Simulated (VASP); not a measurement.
Wanted: the native input for a VASP 6.6.1 run.

| Item | Value |
| --- | --- |
| Task | single point |
| Functional | BLYP |
| Potentials or basis | VASP PAW PBE potentials, release 64 (Cr_pv) |
| Cutoff | 520 eV |
| k mesh | 12 × 12 × 12 |
| Occupations | fermi-dirac, width 0.1 eV |
| Spin | no spin polarisation |
| Dipole correction | no |
| Further INCAR settings | ALGO = Normal; EDIFF = 1e-06; NBANDS = 19 |

The structure of Cr lies in POSCAR:

```
Cr
1.0
    0.0000000000      2.6558043408      2.6558043408
    2.6558043408      0.0000000000      2.6558043408
    2.6558043408      2.6558043408      0.0000000000
Cr
2
Direct
    0.1250000000      0.1250000000      0.1250000000
    0.8750000000      0.8750000000      0.8750000000
```

This cell differs from its parent crystal: volume scaled by 1.08.

One way to write it, as run:

INCAR

```
  AGGAC = 1.0
  AGGAX = 1.0
  ALDAC = 0.0
  ALDAX = 1.0
  ALGO = Normal
  EDIFF = 1E-6
  ENCUT = 520
  GGA = B5
  ISIF = 2
  ISMEAR = -1
  LASPH = T
  LCHARG = F
  LREAL = F
  LWAVE = F
  NBANDS = 19
  NELM = 100
  PREC = Accurate
  SIGMA = 0.1
```

KPOINTS

```
k-points
0
Gamma
  12 12 12
```

Potentials or basis: VASP PAW PBE potentials, release 64 (Cr_pv).

The run is started by

```bash
$ cat potpaw_PBE.64/Cr_pv/POTCAR > POTCAR
$ mpirun -np 1 vasp_std > vasp.out
```

It gave:

```yaml
Pressure: -6.0 GPa
Band_gap_on_the_k_mesh: zero (band 12 reaches 5.75 eV, above the bottom of band 13 at 5.38 eV)
```

Caveat: the PAW data sets were made with another functional, which shifts forces and pressure a little; the run has no spin polarisation.

Run time: 23 s on 1 thread of Intel(R) Xeon(R) 6975P-C (Granite Rapids) (shared host), peak memory 0.17 GiB.
